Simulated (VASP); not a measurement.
Input of a VASP 6.6.1 run:

The input INCAR:

```
SYSTEM = WS2
PREC = Accurate
ENCUT = 500
EDIFF = 1E-6
ISMEAR = 0
SIGMA = 0.01
LREAL = .False.
LASPH = .True.
NELM = 120
ALGO = Normal
ISIF = 2
LWAVE = .False.
LCHARG = .False.
GGA = PE
NBANDS = 20
GGA_COMPAT = .False.
```

File KPOINTS:

```
Automatic mesh
0
Gamma
  3 3 3
  0 0 0
```

POSCAR

```
WS2
1.0
    1.4711708300      0.8493814800      5.7015643800
   -1.4711708300      0.8493814800      5.7015643800
    0.0000000000     -1.6987619900      5.7015643800
W S
1 2
Direct
    0.0044212452      0.0044212452      0.0044212452
    0.2477000000      0.2477000000      0.2477000000
    0.4190000000      0.4190000000      0.4190000000
```

Potentials or basis: VASP PAW PBE potentials, release 64 (W_sv, S).

Command:

```bash
$ cat potpaw_PBE.64/W_sv/POTCAR potpaw_PBE.64/S/POTCAR > POTCAR
$ mpirun -np 1 vasp_std > vasp.out
```

Task: Estimate the band gap on the k mesh.

Result: 1.44 eV, indirect (least direct gap 2.44 eV).

Task: Estimate the pressure.

Result: 63.5 GPa.

Task: Estimate the largest force.

Result: 6.751 eV/Å.

Stress tensor (GPa, compression positive):
```
63.82  0.00  0.00
 0.00 63.82  0.00
 0.00  0.00 62.91
```

Caveat: the k points lie up to 0.83 Å⁻¹ apart; spin-orbit coupling is left out, which moves the levels of the heavy elements; forces of over 1 eV/Å act on the atoms, so gaps and moduli don't describe the material at rest. As with any semilocal functional, this PBE gap is likely too small.

Timing: the PBE single point behind this (3 atoms in its input) took 28 s (wall time) on one MPI rank of AMD EPYC 7R43 (Zen 3). The host was shared with other jobs.
